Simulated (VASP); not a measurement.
# MoSeS in VASP: single point with PBEsol+D3(BJ)

Aim: the single point of MoSeS with PBEsol+D3(BJ).

Program: VASP 6.6.1. These are calculated values, not measurements. Logs are shortened: lines on timing, memory, paths and dates and some standing lists are left out, and cuts for length are marked.

## 1. The cell of the first run

The cell holds a slab with vacuum, 3 atoms: a = 3.220 Å, b = 3.220 Å, c = 26.000 Å, α = 90.00°, β = 90.00°, γ = 120.00°.

## 2. Single point, PBEsol+D3(BJ)

File INCAR:

```
ALGO     = Normal         # electronic algorithm
DIPOL    = 0.5 0.5 0.360
EDIFF    = 1E-6           # SCF threshold, eV
ENCUT    = 400            # plane-wave cutoff, eV
GGA      = PS             # functional
GGA_COMPAT= False        
IDIPOL   = 3            
ISIF     = 2              # what is computed and relaxed
ISMEAR   = 0              # smearing method
IVDW     = 12             # dispersion correction
LASPH    = True           # aspherical terms in the spheres
LCHARG   = True           # write CHGCAR
LDIPOL   = True         
LELF     = True           # ELF
LREAL    = False          # projectors in reciprocal space
LVACPOTAV= True         
LVHAR    = True         
LWAVE    = False          # write WAVECAR
NBANDS   = 20             # bands
NELM     = 120            # most SCF steps
NELMDL   = -8           
PREC     = Accurate       # precision mode
SIGMA    = 0.04           # smearing width, eV
```

File KPOINTS:

```
k-points
0
Gamma
  12 12 1
```

File POSCAR:

```
MoSeS
1.0
    3.2202049051      0.0000000000      0.0000000000
   -1.6101024525      2.7887792532      0.0000000000
    0.0000000000      0.0000000000     26.0000000000
S Mo Se
1 1 1
Direct
    0.6666666667      0.3333333333      0.3000083566
    0.3333333333      0.6666666667      0.3583138269
    0.6666666667      0.3333333333      0.4229758920
```

Potentials or basis: VASP PAW PBE potentials, release 64 (S, Mo_sv, Se).

Started as:

```console
$ cat potpaw_PBE.64/S/POTCAR potpaw_PBE.64/Mo_sv/POTCAR potpaw_PBE.64/Se/POTCAR > POTCAR
$ mpirun -np 1 vasp_std > vasp.out
```

OUTCAR:

```text
EDIFF = 1E-6
   ENCUT = 400
   GGA = PS
   ISIF = 2
   ISMEAR = 0
   IVDW = 12
   LASPH = True
   LREAL = False
   NELM = 120
   NELMDL = -8
   PREC = Accurate
 IVDW          = 12

 ion  position               nearest neighbor table
   1  0.667  0.333  0.300-   2 2.40   2 2.40   2 2.40
   2  0.333  0.667  0.358-   1 2.40   1 2.40   1 2.40   3 2.51   3 2.51   3 2.51
   3  0.667  0.333  0.423-   2 2.51   2 2.51   2 2.51

  LATTYP: Found a hexagonal cell.
 ALAT       =     3.2202049051
 C/A-ratio  =     8.0740203702

  Lattice vectors:

 A1 = (   3.2202049051,   0.0000000000,   0.0000000000)
 A2 = (  -1.6101024525,   2.7887792532,   0.0000000000)
 A3 = (   0.0000000000,   0.0000000000,  26.0000000000)

Analysis of symmetry for initial positions (statically):
=====================================================================
 Subroutine PRICEL returns:
 Original cell was already a primitive cell.

 Routine SETGRP: Setting up the symmetry group for a
 hexagonal supercell.

 Subroutine GETGRP returns: Found  6 space group operations
 (whereof  6 operations were pure point group operations)
 out of a pool of 24 trial point group operations.

The static configuration has the point symmetry C_3v.

Analysis of symmetry for dynamics (positions and initial velocities):
=====================================================================
 Subroutine PRICEL returns:
 Original cell was already a primitive cell.

 Routine SETGRP: Setting up the symmetry group for a
 hexagonal supercell.

 Subroutine GETGRP returns: Found  6 space group operations
 (whereof  6 operations were pure point group operations)
 out of a pool of 24 trial point group operations.

The dynamic configuration has the point symmetry C_3v.

 Subroutine INISYM returns: Found  6 space group operations
 (whereof  6 operations are pure point group operations),
 and found     1 'primitive' translations

----------------------------------------------------------------------------------------

                                     Primitive cell

  volume of cell :     233.4915

  direct lattice vectors                    reciprocal lattice vectors
     3.220204905  0.000000000  0.000000000     0.310539245  0.179289917  0.000000000
    -1.610102453  2.788779253  0.000000000     0.000000000  0.358579833  0.000000000
     0.000000000  0.000000000 26.000000000     0.000000000  0.000000000  0.038461538

  length of vectors
     3.220204905  3.220204905 26.000000000     0.358579833  0.358579833  0.038461538

  position of ions in fractional coordinates (direct lattice)
     0.666666667  0.333333333  0.300008357
     0.333333333  0.666666667  0.358313827
     0.666666667  0.333333333  0.422975892

  ion indices of the primitive-cell ions
   primitive index   ion index
                 1           1
                 2           2
                 3           3

----------------------------------------------------------------------------------------

 KPOINTS: k-points

Automatic generation of k-mesh.
 Grid dimensions read from file:
 generate k-points for:   12   12    1

 Generating k-lattice:

  Cartesian coordinates                     Fractional coordinates (reciprocal lattice)
     0.025878270  0.014940826  0.000000000     0.083333333  0.000000000  0.000000000
     0.000000000  0.029881653  0.000000000     0.000000000  0.083333333  0.000000000
     0.000000000  0.000000000  0.038461538     0.000000000  0.000000000  1.000000000

  Length of vectors
     0.029881653  0.029881653  0.038461538

  Shift w.r.t. Gamma in fractional coordinates (k-lattice)
     0.000000000  0.000000000  0.000000000

 Subroutine IBZKPT returns following result:
 ===========================================

 Found     19 irreducible k-points:

 Following reciprocal coordinates:
            Coordinates               Weight
  0.000000  0.000000  0.000000      1.000000
  0.083333 -0.000000  0.000000      6.000000
  0.166667 -0.000000  0.000000      6.000000
  0.250000 -0.000000  0.000000      6.000000
  0.333333 -0.000000  0.000000      6.000000
  0.416667 -0.000000  0.000000      6.000000
[... 11 lines left out ...]
  0.333333  0.250000  0.000000     12.000000
  0.333333  0.333333  0.000000      2.000000
   k-points           NKPTS =     19   k-points in BZ     NKDIM =     19   number of bands    NBANDS=     20
   number of dos      NEDOS =    301   number of ions     NIONS =      3
   total plane-waves  NPLWV = 103680
   dimension x,y,z NGX =    24 NGY =   24 NGZ =  180
   dimension x,y,z NGXF=    48 NGYF=   48 NGZF=  360
   ions per type =               1   1   1
   NGX,Y,Z   is equivalent  to a cutoff of  12.39, 12.39, 11.51 a.u.
   NGXF,Y,Z  is equivalent  to a cutoff of  24.78, 24.78, 23.02 a.u.
 SYSTEM =  unknown system
   PREC   = accura    normal or accurate (medium, high low for compatibility)
   ISTART =      0    job   : 0-new  1-cont  2-samecut
   ICHARG =      2    charge: 1-file 2-atom 10-const
   ISPIN  =      1    spin polarized calculation?
   LNONCOLLINEAR =      F non collinear calculations
   LSORBIT =      F    spin-orbit coupling
   LASPH  =      T    aspherical Exc in radial PAW
   ENCUT  =  400.0 eV  29.40 Ry    5.42 a.u.   5.25  5.25 42.40*2*pi/ulx,y,z
   NELM   =    120;   NELMIN=  2; NELMDL= -8     # of ELM steps
   EDIFF  = 0.1E-05   stopping-criterion for ELM
   LREAL  =      F    real-space projection
   EDIFFG = 0.1E-04   stopping-criterion for IOM
   NSW    =      0    number of steps for IOM
   IBRION =     -1    ionic relax: 0-MD 1-quasi-New 2-CG
   NFREE  =      0    steps in history (QN), initial steepest desc. (CG)
   ISIF   =      2    stress and relaxation
   ISYM   =      2    0-nonsym 1-usesym 2-fastsym
   POTIM  = 0.5000    time-step for ionic-motion
   TEBEG  =    0.0;   TEEND  =   0.0 temperature during run
   PSTRESS=    0.0 pullay stress
   NELECT =      26.0000    total number of electrons
   NUPDOWN=      -1.0000    fix difference up-down
   EMIN   =  10.00;   EMAX   =-10.00  energy-range for DOS
   EFERMI =   0.00;   METHOD = LEGACY
   ISMEAR =     0;   SIGMA  =   0.04  broadening in eV -4-tet -1-fermi 0-gaus
   EFERMI_NEDOS =   21; number of points for ismear=-14 and -15
   IALGO  =     38    algorithm
   IMIX   =      4    mixing-type and parameters
     AMIX     =   0.40;   BMIX     =  1.00
     AMIX_MAG =   1.60;   BMIX_MAG =  1.00
  volume/ion in A,a.u.               =      77.83       525.23
  Fermi-wavevector in a.u.,A,eV,Ry     =   0.787606  1.488359  8.440007  0.620323
  Thomas-Fermi vector in A             =   1.892380
   LORBIT       =      0    0 simple, 1 ext, 2 COOP (PROOUT), +10 PAW based schemes
   GGA     = PS    functional components
   LHFCALC =     F    Hartree Fock is set to
   AEXX    =    0.0000 exact exchange contribution
   IVDW    =    12    specifies the selected vdW correction
   LEPSILON=     F    determine dielectric tensor
   LRPA    =     F    only Hartree local field effects (RPA)
 non-spin polarized calculation
 Gauss-broadening in eV      SIGMA  =   0.04
  energy-cutoff  :      400.00
  volume of cell :      233.49
 maximum number of plane-waves:      4272
 NGX is ok and might be reduce to    24
   NGX = 11   NGY = 11   NGZ = 85

 dipolmoment           0.000000      0.000000      0.000015 electrons x Angstroem

 number of electron      25.9999998 magnetization

 dipolmoment           0.000000      0.000000     -0.034330 electrons x Angstroem

 Free energy of the ion-electron system (eV)
  ---------------------------------------------------
  ext. energy  EPLUGINS =         0.00000000
  ---------------------------------------------------
  free energy    TOTEN  =       -22.47679675 eV

  energy without entropy =      -22.47679675  energy(sigma->0) =      -22.47679675

 E-fermi :  -2.6005     XC(G=0):  -3.0279

 val. band max:       -2.7756621165   @ k =   0.0000   0.0000   0.0000
 cond. band min:      -1.1472016834   @ k =   0.3333   0.3333   0.0000
 fundamental gap:      1.6284604331
 Fermi energy:        -2.6005257580

 k-point     1 :       0.0000    0.0000    0.0000
  band No.  band energies     occupation
      1     -63.4395      2.00000
      2     -37.6485      2.00000
      3     -37.4282      2.00000
      4     -37.4282      2.00000
      5     -17.1058      2.00000
      6     -15.7112      2.00000
[... 12 lines left out ...]
     19       2.8751      0.00000
     20       2.9357      0.00000

 k-point     2 :       0.0833   -0.0000    0.0000
  band No.  band energies     occupation
      1     -63.4373      2.00000
      2     -37.6437      2.00000
      3     -37.4516      2.00000
      4     -37.4335      2.00000
      5     -17.0035      2.00000
      6     -15.6622      2.00000
[... 12 lines left out ...]
     19       3.0626      0.00000
     20       3.0718      0.00000

 k-point     3 :       0.1667   -0.0000    0.0000
  band No.  band energies     occupation
      1     -63.4313      2.00000
      2     -37.6309      2.00000
      3     -37.5148      2.00000
      4     -37.4481      2.00000
      5     -16.7111      2.00000
      6     -15.5229      2.00000
[... 12 lines left out ...]
     19       3.4657      0.00000
     20       3.4784      0.00000

 k-point     4 :       0.2500   -0.0000    0.0000
  band No.  band energies     occupation
      1     -63.4231      2.00000
      2     -37.6133      2.00000
      3     -37.5997      2.00000
      4     -37.4676      2.00000
      5     -16.2740      2.00000
      6     -15.3176      2.00000
[... 314 lines left out ...]
 k-point    18 :       0.3333    0.2500    0.0000
  band No.  band energies     occupation
      1     -63.4035      2.00000
      2     -37.7089      2.00000
      3     -37.6042      2.00000
      4     -37.5714      2.00000
      5     -14.9994      2.00000
      6     -14.6958      2.00000
[... 12 lines left out ...]
     19       5.1696      0.00000
     20       6.3077      0.00000

 k-point    19 :       0.3333    0.3333    0.0000
  band No.  band energies     occupation
      1     -63.4024      2.00000
      2     -37.6843      2.00000
      3     -37.6430      2.00000
      4     -37.5690      2.00000
      5     -14.9195      2.00000
      6     -14.6477      2.00000
[... 12 lines left out ...]
     19       4.4515      0.00000
     20       6.6852      0.00000

------------------------ aborting loop because EDIFF is reached ----------------------------------------

 Edisp (eV)   -0.79023

 E8    (eV) :    -0.5292

  FORCE on cell =-STRESS in cart. coord.  units (eV):
  Direction    XX          YY          ZZ          XY          YZ          ZX
  --------------------------------------------------------------------------------------
  -------------------------------------------------------------------------------------
  Total      -1.19071    -1.19071     0.16110    -0.00000     0.00000    -0.00000
  in kB      -8.17043    -8.17043     1.10543    -0.00000     0.00000    -0.00000
  external pressure =       -5.08 kB  Pullay stress =        0.00 kB

 VOLUME and BASIS-vectors are now :
 -----------------------------------------------------------------------------
  energy-cutoff  :      400.00
  volume of cell :      233.49
      direct lattice vectors                 reciprocal lattice vectors
     3.220204905  0.000000000  0.000000000     0.310539245  0.179289917  0.000000000
    -1.610102453  2.788779253  0.000000000     0.000000000  0.358579833  0.000000000
     0.000000000  0.000000000 26.000000000     0.000000000  0.000000000  0.038461538

 POSITION                                       TOTAL-FORCE (eV/Angst)
 -----------------------------------------------------------------------------------
      1.61010      0.92959      7.80022         0.000000      0.000000     -0.015571
     -0.00000      1.85919      9.31616        -0.000000     -0.000000     -0.136205
      1.61010      0.92959     10.99737         0.000000     -0.000000      0.151776
 -----------------------------------------------------------------------------------
    total drift:                                0.000000     -0.000000     -0.000099

  FREE ENERGIE OF THE ION-ELECTRON SYSTEM (eV)
  ---------------------------------------------------
  free  energy   TOTEN  =       -23.2670268166 eV

  energy  without entropy=      -23.2670268166  energy(sigma->0) =      -23.26702682

 vacuum level on the upper side and lower side of the slab         2.579         3.271
```

It took 3.5 min on 1 thread of Intel Xeon 8481C, shared host; peak memory 0.32 GiB.

Results:

```
Free energy                : -23.2670 eV
Largest force              : 0.152 eV/Å
Band gap on the k mesh     : 1.63 eV
Dispersion energy per atom : -0.263 eV
```

Forces on the atoms (eV/Å):
```
S    0.000  0.000 -0.016
Mo   0.000  0.000 -0.136
Se   0.000  0.000  0.152
```

Caveat: the PAW data sets were made with another functional, which shifts forces and pressure a little.
